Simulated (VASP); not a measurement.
A run of VASP 6.6.1:

The input INCAR:

```
ALGO = Normal
EDIFF = 1E-6
ENCUT = 500
GGA = PE
GGA_COMPAT = False
ISIF = 2
ISMEAR = -1
LASPH = True
LCHARG = False
LREAL = False
LWAVE = False
NBANDS = 20
NELM = 120
PREC = Accurate
SIGMA = 0.05
```

The input KPOINTS:

```
k-points
0
Gamma
  7 7 4
```

File POSCAR:

```
CdI2
1.0
    4.2998485098      0.0000000000      0.0000000000
   -2.1499242549      3.7237780420      0.0000000000
    0.0000000000      0.0000000000      6.9492603508
I Cd
2 1
Direct
    0.6666666667      0.3333333333      0.7508000000
    0.3333333333      0.6666666667      0.2492000000
    0.0000000000      0.0000000000      0.0000000000
```

Potentials or basis: VASP PAW PBE potentials, release 64 (I, Cd).

Launch:

```console
$ cat potpaw_PBE.64/I/POTCAR potpaw_PBE.64/Cd/POTCAR > POTCAR
$ mpirun -np 1 vasp_std > vasp.out
```

Hardware: 1 thread of Intel(R) Xeon(R) 6975P-C (Granite Rapids), with other jobs on the host.

Problem. How long does it take, and how much memory?

Solution. It took 18 s on 1 thread of Intel(R) Xeon(R) 6975P-C (Granite Rapids), with other jobs on the host, peak memory 0.24 GiB. Counts: scf iterations 12, k points 28.
